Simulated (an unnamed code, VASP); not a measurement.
Two plane-wave programs on BiTe

POSCAR

```
BiTe
1.0
    2.4789081539      1.4311982899      3.1186186350
   -2.4789081539      1.4311982899      3.1186186350
    0.0000000000     -2.8623965799      3.1186186350
Bi Te
1 1
Direct
    0.5000000000      0.5000000000      0.5000000000
    0.0000000000      0.0000000000      0.0000000000
```

INCAR.step1

```
SYSTEM = BiTe
ALGO = Normal
EDIFF = 1E-4
ENCUT = 520
GGA = PE
ISMEAR = 0
LASPH = .TRUE.
LCHARG = .FALSE.
LREAL = .FALSE.
LWAVE = .TRUE.
NBANDS = 18
NELM = 80
PREC = Accurate
SIGMA = 0.15
```

INCAR.step2

```
SYSTEM = BiTe
ALGO = Normal
EDIFF = 1E-7
ENCUT = 520
ISIF = 2
ISMEAR = 0
ISTART = 1
LASPH = .TRUE.
LCHARG = .FALSE.
LMIXTAU = .TRUE.
LREAL = .FALSE.
LWAVE = .FALSE.
METAGGA = R2SCAN
NBANDS = 18
NELM = 80
PREC = Accurate
SIGMA = 0.15
```

File KPOINTS:

```
k-points
0
G
  18 18 18
  0 0 0
```

Input for the unnamed code:

```yaml
crystal:
  lattice:
    - [2.4789081539, 1.4311982899, 3.118618635]
    - [-2.4789081539, 1.4311982899, 3.118618635]
    - [0.0, -2.8623965799, 3.118618635]
  atoms:
    - { symbol: Bi, position: [0.5, 0.5, 0.5] }
    - { symbol: Te, position: [0.0, 0.0, 0.0] }
basis:
  ecutwfc: 500
kpoints:
  mp_grid: { grid: [18, 18, 18] }
hamiltonian:
  xc: r2scan
scf:
  occupations: { method: gaussian, width: 0.15 }
output:
  forces: true
  stress: true
  eigenvalues: true
```

Alike in both runs: task single point; functional r2SCAN; k mesh 18 × 18 × 18; occupations gaussian, width 0.15 eV; no spin polarisation.

|  | VASP | unnamed code |
| --- | --- | --- |
| version | VASP 6.6.1 | unnamed code |
| potentials or method | VASP PAW PBE potentials, release 64 (Bi_d, Te) | scalar-relativistic, plane waves, PAW |
| plane-wave cutoff (eV) | 520 | 500 |
| valence electrons in the cell | 21 | 31 |

```tsv
	VASP	unnamed code	unnamed code less VASP
gap on the k mesh at the Fermi level (eV)	none	none	-
pressure (GPa)	-0.9	-0.9	+0.03
traceless stress, the component that is largest in VASP (GPa)	1.51	1.50	-0.005
```

VASP's potentials were made for PBE, not for r2SCAN. A gap of «none» marks a metal or a gap that the smearing closes. With one functional, cell and mesh, what is left measures potentials, basis and numerics. VASP's potentials hold 21 valence electrons a cell and the unnamed code's 31, so a difference there can come from the potentials and not from the codes.

Neither program's run includes spin-orbit coupling.

How long it took:

|  | unnamed code | VASP |
| --- | --- | --- |
| wall time | 99 s | not given |
| run on | 1 thread | 1 core |
| processor | Intel Xeon Platinum 8375C (Ice Lake) | Intel Xeon 6975P-C (Granite Rapids) |
| launch command | `dft run input.yaml --threads 1 --pin off --max-ram 2560MiB --backend cpu --events-out ev --progress --plain --runs-dir out` | `mpirun -np 1 vasp_std > vasp.out` |

Each run was timed once on a shared host, so it is rough. A time includes anything else that the run computed. The unnamed code was a development build. These times show the scale of the cost.
